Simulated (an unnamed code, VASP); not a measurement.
Si2W: VASP beside the unnamed code

```
Si W
1.0
    -1.66417    1.66417    3.70296
     1.66417   -1.66417    3.70296
     1.66417    1.66417   -3.70296
Si W
2 1
Direct
  0.33457 0.33457 0.00000
  0.66543 0.66543 0.00000
  0.00000 0.00000 0.00000
```

Alike in both runs: task single point; functional PBE; k mesh 18 × 18 × 18; occupations gaussian, width 0.15 eV; no spin polarisation.

|  | VASP | unnamed code |
| --- | --- | --- |
| version | VASP 6.6.1 | unnamed code |
| potentials or method | VASP PAW PBE potentials, release 64 (Si, W_sv) | scalar-relativistic, plane waves, PAW |
| plane-wave cutoff (eV) | 520 | 420 |
| valence electrons in the cell | 22 | 22 |

The unnamed code gave:

| Quantity | Value |
| --- | --- |
| gap on the k mesh at the Fermi level (eV) | none |
| pressure (GPa) | 4.1 |
| traceless stress, the component that is largest in VASP (GPa) | 28.23 |
| rms of the force components (eV/Å) | 0.037 |

What did VASP give for the same quantities?

gap on the k mesh at the Fermi level (eV): none; pressure (GPa): 4.1; traceless stress, the component that is largest in VASP (GPa): 28.19; rms of the force components (eV/Å): 0.038.

Atom by atom the forces differ by 0.002 eV/Å (rms over components). A gap of «none» marks a metal or a gap that the smearing closes. The functional is the same, so the differences come from potentials, cutoffs and numerics.

Neither program's run includes spin-orbit coupling.

Run times:

- unnamed code: 15 s of wall time on 2 threads of an Arm Neoverse N1, started by `dft run input.yaml --threads 2 --pin off --max-ram 4096MiB --backend cpu --events-out ev --progress --plain --runs-dir out`.

Each time is that of a single run on a shared host, so it is rough. A run may also have computed things that aren't shown. The unnamed code was a development build.
